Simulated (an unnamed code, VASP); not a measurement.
# One calculation of Re, two programs

The input INCAR:

```
SYSTEM = Re
PREC = Accurate
ENCUT = 520
EDIFF = 1E-6
ISMEAR = -1
SIGMA = 0.05
LREAL = .FALSE.
LASPH = .TRUE.
NELM = 60
ALGO = Normal
ISIF = 2
LWAVE = .FALSE.
LCHARG = .TRUE.
GGA = PS
LELF = .TRUE.
LVHAR = .TRUE.
NBANDS = 18
```

File KPOINTS:

```
regular mesh
0
G
  15 15 15
  0 0 0
```

POSCAR

```
Re
1.0
    1.3977623839      0.8069984886      6.6986080885
   -1.3977623839      0.8069984886      6.6986080885
    0.0000000000     -1.6139969773      6.6986080885
Re
3
Direct
    0.0000000000      0.0000000000      0.0000000000
    0.2221738800      0.2221738800      0.2221738800
    0.7778261200      0.7778261200      0.7778261200
```

Input for the unnamed code:

```yaml
crystal:
  lattice:
    - [1.3977623839, 0.8069984886, 6.6986080885]
    - [-1.3977623839, 0.8069984886, 6.6986080885]
    - [0.0, -1.6139969773, 6.6986080885]
  atoms:
    - { symbol: Re, position: [0.0, 0.0, 0.0] }
    - { symbol: Re, position: [0.22217388, 0.22217388, 0.22217388] }
    - { symbol: Re, position: [0.77782612, 0.77782612, 0.77782612] }
kpoints:
  mp_grid: { grid: [15, 15, 15] }
  band_path:
    path:
      - [0.0, 0.0, 0.0]
      - [0.5, 0.5, 0.5]
      - [0.8236575743, 0.1763424257, 0.5]
      - [0.5, -0.1763424257, 0.1763424257]
      - [0.5, 0.0, 0.0]
      - [0.0, 0.0, 0.0]
      - [0.3381712129, -0.3381712129, 0.0]
      - [0.6618287871, 0.0, 0.3381712129]
      - [0.5, 0.0, 0.5]
    npoints: 5
scf:
  occupations: { method: fermi_dirac, width: 0.05 }
hamiltonian:
  xc: pbesol
  pseudopotentials: { kind: all_electron, lapw: { basis_error: 0.0005 } }
output:
  forces: true
  stress: true
  eigenvalues: true
```

Change from the starting cell: equal xx and yy strain of +1 %.

Alike in both runs: task single point; functional PBEsol; k mesh 15 × 15 × 15; occupations fermi-dirac, width 0.05 eV; no spin polarisation.

```csv
,VASP,unnamed code
version,VASP 6.6.1,unnamed code
potentials or method,"VASP PAW PBE potentials, release 64 (Re), cutoff 520 eV","all-electron LAPW, scalar-relativistic"
```

```csv
,VASP,unnamed code,unnamed code less VASP
pressure (GPa),-13.6,-13.2,+0.40
"traceless stress, the component that is largest in VASP (GPa)",1.98,2.07,+0.088
rms of the force components (eV/Å),0.003,0.006,+0.0028
```

VASP's potentials were made for PBE, not for PBEsol. Atom by atom the forces differ by 0.003 eV/Å (rms over components). The unnamed code ran all-electron here, and VASP with PAW potentials.

Spin-orbit coupling is off throughout.

Run times:

- unnamed code: 7.8 min of wall time on 1 thread of an Arm Neoverse V2, started by `dft run input.yaml --threads 1 --pin off --max-ram 6144MiB --backend cpu --events-out ev --progress --plain --runs-dir out`.

Each time is that of a single run on a shared host, so it is rough. A run may also have computed things that aren't shown. The unnamed code was a development build. These times show the scale of the cost.
